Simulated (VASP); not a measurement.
Input of a VASP 6.6.1 run:

The input INCAR:

```
SYSTEM = H
PREC     = Accurate       ! precision mode
ENCUT    = 520            ! plane-wave cutoff, eV
EDIFF    = 1E-6           ! SCF threshold, eV
ISMEAR   = -1             ! smearing method
SIGMA    = 0.05           ! smearing width, eV
LREAL    = Auto         
LASPH    = .True.         ! aspherical terms in the spheres
NELM     = 80             ! most SCF steps
ALGO     = Normal         ! electronic algorithm
ISIF     = 2              ! what is computed and relaxed
LWAVE    = .False.        ! write WAVECAR
LCHARG   = .False.        ! write CHGCAR
GGA      = PS             ! functional
NBANDS   = 26             ! bands
```

The input KPOINTS:

```
Automatic mesh
0
Gamma
  1 1 1
  0 0 0
```

POSCAR

```
H
1.0
    6.4633040000      0.0000000000      0.0000000000
    0.0000000000      6.4633040000      0.0000000000
    0.0000000000      0.0000000000      6.4633040000
H
20
Direct
    0.6516017195      0.4944684638      0.6561040607
    0.6571406822      0.5387801657      0.7645161051
    0.8909994022      0.6023544614      0.0189686266
    0.8137633631      0.5823182694      0.1054259555
    1.1735793334      0.3073350720      0.7912980729
    1.0559769431      0.3234878013      0.8209732979
    0.6874812016      0.2775670153      0.4281556306
    0.6994255570      0.2632863935      0.3140653759
    0.4467374581      0.7702252594     -0.0718827398
    0.4151746537      0.7821696148      0.0498351927
    0.6252684386     -0.1401450404      0.3808423679
    0.5196413475     -0.1740750551      0.4058450600
    0.0397320008      0.6761557247      0.5119517819
    0.0252966594      0.6722722620      0.3924618121
    0.3803472651      0.9971834839      0.7313906324
    0.3146223665      1.0198034937      0.6436646025
    0.0543684778     -0.0653690434     -0.1308309187
   -0.0381383887     -0.0172667106     -0.0815681887
    0.3075826234      0.1767981206      0.2742560152
    0.1925949948      0.1834820086      0.2782323097
```

Potentials or basis: VASP PAW PBE potentials, release 64 (H).

Run with:

```sh
$ cat potpaw_PBE.64/H/POTCAR > POTCAR
$ mpirun -np 1 vasp_gam > vasp.out
```

Question: Predict the largest force.

Answer: 1.647 eV/Å.

Question: Predict the pressure.

Answer: 0.4 GPa.

Forces in eV/Å, atoms in the order of the input:
```
H   -0.013  0.018 -0.058
H   -0.001  0.024  0.050
H   -0.048 -0.027  0.078
H    0.033 -0.012 -0.028
H   -0.995  0.217  0.243
H    0.992 -0.048 -0.254
H   -0.019  0.036  0.360
H    0.059 -0.028 -0.380
H   -0.424  0.107  1.588
H    0.413 -0.160 -1.515
H    0.748  0.219 -0.206
H   -0.724 -0.237  0.169
H   -0.068 -0.028 -0.619
H    0.091  0.013  0.636
H    0.772 -0.262  0.980
H   -0.732  0.287 -1.087
H    0.275 -0.187 -0.139
H   -0.356  0.092  0.195
H    0.416 -0.042 -0.012
H   -0.421  0.019 -0.003
```

Caveat: the k points lie up to 0.97 Å⁻¹ apart; the PAW data sets were made with another functional, which shifts forces and pressure a little.

Run time: the PBEsol single point behind this (20 atoms in its input) took 28 s (wall time) on one MPI rank of Intel Xeon 8259CL. The host was shared, so the time is rough.
